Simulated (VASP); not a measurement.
Wanted: the native input for a VASP 6.6.1 run.

```
Task                    : single point
Functional              : PBEsol
Potentials or basis     : VASP PAW PBE potentials, release 64 (In_d, As)
Cutoff                  : 400 eV
k mesh                  : 12 × 12 × 12
Occupations             : gaussian, width 0.1 eV
Spin                    : no spin polarisation
Dipole correction       : no
k mesh for the DOS      : 18 × 18 × 18
Occupations for the DOS : tetrahedron
Further INCAR settings  : ALGO = Normal; EDIFF = 1e-06; NBANDS = 16
```

The system is InAs.

```
CELL_PARAMETERS angstrom
0.00000 3.04375 3.04375
3.04375 0.00000 3.04375
3.04375 3.04375 0.00000
ATOMIC_POSITIONS crystal
In 0.00000 0.00000 0.00000
As 0.25000 0.25000 0.25000
```

One way to write it, as run:

POSCAR

```
InAs
1.0
    0.0000000000      3.0437484059      3.0437484059
    3.0437484059      0.0000000000      3.0437484059
    3.0437484059      3.0437484059      0.0000000000
In As
1 1
Direct
    0.0000000000      0.0000000000      0.0000000000
    0.2500000000      0.2500000000      0.2500000000
```

INCAR.step1

```
  ALGO = Normal
  EDIFF = 1E-6
  ENCUT = 400
  GGA = PS
  GGA_COMPAT = False
  ISIF = 2
  ISMEAR = 0
  LASPH = True
  LCHARG = True
  LORBIT = 11
  LREAL = False
  LWAVE = False
  NBANDS = 16
  NEDOS = 2001
  NELM = 120
  PREC = Accurate
  SIGMA = 0.1
```

KPOINTS.step1

```
k-points
0
Gamma
  12 12 12
```

INCAR.step2

```
  ALGO = Normal
  EDIFF = 1E-6
  ENCUT = 400
  GGA = PS
  GGA_COMPAT = False
  ICHARG = 11
  ISIF = 2
  ISMEAR = -5
  LASPH = True
  LCHARG = False
  LORBIT = 11
  LREAL = False
  LWAVE = False
  NBANDS = 16
  NEDOS = 1001
  NELM = 120
  PREC = Accurate
  SIGMA = 0.1
```

KPOINTS.step2

```
k-points
0
Gamma
  18 18 18
```

Potentials or basis: VASP PAW PBE potentials, release 64 (In_d, As).

The run is started by

```console
$ cat potpaw_PBE.64/In_d/POTCAR potpaw_PBE.64/As/POTCAR > POTCAR
$ cp INCAR.step1 INCAR
$ cp KPOINTS.step1 KPOINTS
$ mpirun -np 1 vasp_std > vasp.out
$ cp INCAR.step2 INCAR
$ cp KPOINTS.step2 KPOINTS
$ mpirun -np 1 vasp_std > vasp.out
```

It gave:

* Valence electrons inside the program's atomic spheres: In 11.45; As 2.79

Run time: 120 s on 1 thread of Intel(R) Xeon(R) Processor (Emerald Rapids), with other jobs on the host, peak memory 0.24 GiB.
